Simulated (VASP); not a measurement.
Na3GeBH2:

```
Na Ge B H
1.0
     4.80475    0.00000    0.00000
     0.00000    4.80475    0.00000
     0.00000    0.00000    4.47807
Na Ge B H
3 1 1 2
Direct
  0.50000 0.00000 0.00000
  0.00000 0.50000 0.00000
  0.00000 0.00000 0.00000
  0.50000 0.50000 0.50000
  0.00000 0.00000 0.50000
  0.50000 0.50000 0.10601
  0.50000 0.50000 0.89399
```

The cell was generated, and may not be a known phase.

| Quantity | Value |
| --- | --- |
| Program | VASP 6.6.1 |
| Task | relaxation of cell and atoms |
| Functional | PBE |
| Potentials or basis | VASP PAW PBE potentials, release 64 (Na_pv, Ge_d, B, H) |
| Cutoff | 500 eV |
| k mesh | 3 × 3 × 3 |
| Occupations | gaussian, width 0.15 eV |
| Spin | no spin polarisation |

At the start: pressure 6.5 GPa; volume 14.77 Å³/atom.

Task: How do energy, volume and symmetry change on relaxing?

Result: Over 7 steps the energy falls by 73.0 meV/atom and the volume is 19.05 Å³/atom (+29.0 %); space group P4/mmm (No. 123, to 0.1 Å) before and after.

Step by step:
| step | energy change (eV) | largest force (eV/Å) | pressure (GPa) | volume (Å³) |
| --- | --- | --- | --- | --- |
| 1 | 0.0000 | 0.0248 | 6.51 | 103.38 |
| 2 | -0.2722 | 0.2066 | 2.98 | 112.61 |
| 3 | -0.3836 | 0.3985 | 0.27 | 123.10 |
| 4 | -0.3871 | 0.4356 | -0.13 | 125.23 |
| 5 | -0.4966 | 0.0059 | 0.24 | 129.63 |
| 6 | -0.5049 | 0.2323 | 0.44 | 131.24 |
| 7 | -0.5110 | 0.0084 | 0.15 | 133.33 |

Final structure:
```
Na Ge B H
1.0
     5.36461    0.00000    0.00000
     0.00000    5.36461    0.00000
     0.00000    0.00000    4.63288
Na Ge B H
3 1 1 2
Cartesian
  2.6823 5.3646 0.0000
  0.0000 2.6823 4.6329
  0.0000 5.3646 0.0000
  2.6823 2.6823 2.3164
  0.0000 5.3646 2.3164
  2.6823 2.6823 0.4629
  2.6823 2.6823 4.1699
```

Caveat: the k points lie up to 0.45 Å⁻¹ apart in the final cell; the volume moved by over 15 % at a fixed basis, so the end points are rough.

Cost: the PBE cell relaxation behind this (7 atoms in its input) needed 83 s on one MPI rank of Intel Xeon 8481C. Command: `mpirun -np 1 vasp_std > vasp.out`. The host was shared with other jobs, which can slow a run.
